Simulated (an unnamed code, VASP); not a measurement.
## SnO2 in VASP and in the unnamed code

```xyz
3
Lattice="0.0586 2.5921 2.5921 2.5921 0.0586 2.5921 2.5921 2.5921 0.0586" Properties=species:S:1:pos:R:3 pbc="T T T"
Sn    0.0000    0.0000    0.0000
O     1.3095    1.3095    1.3095
O     3.9332    3.9332    3.9332
```

Change from the starting cell: shear_111 strain +3.5%.

Alike in both runs: task single point; functional HSE06; k mesh 6 × 6 × 6; occupations fermi-dirac, width 0.02 eV; no spin polarisation.

|  | VASP | unnamed code |
| --- | --- | --- |
| version | VASP 6.6.1 | unnamed code |
| potentials or method | VASP PAW PBE potentials, release 64 (Sn_d, O) | plane waves, PAW |
| plane-wave cutoff (eV) | 520 | 420 |
| valence electrons in the cell | 26 | 26 |

VASP gave:

```
gap on the k mesh at the Fermi level (eV)                     : 1.33
pressure (GPa)                                                : -8.8
traceless stress, the component that is largest in VASP (GPa) : 0.08
rms of the force components (eV/Å)                            : 0.012
```

Q: What did the unnamed code give for the same quantities?

A: gap on the k mesh at the Fermi level (eV): 1.34; pressure (GPa): -9.6; traceless stress, the component that is largest in VASP (GPa): 0.15; rms of the force components (eV/Å): 0.017.

Atom by atom the forces differ by 0.004 eV/Å (rms over components). The unnamed code's warnings: stress exchange threshold loose, stress scf threshold loose.
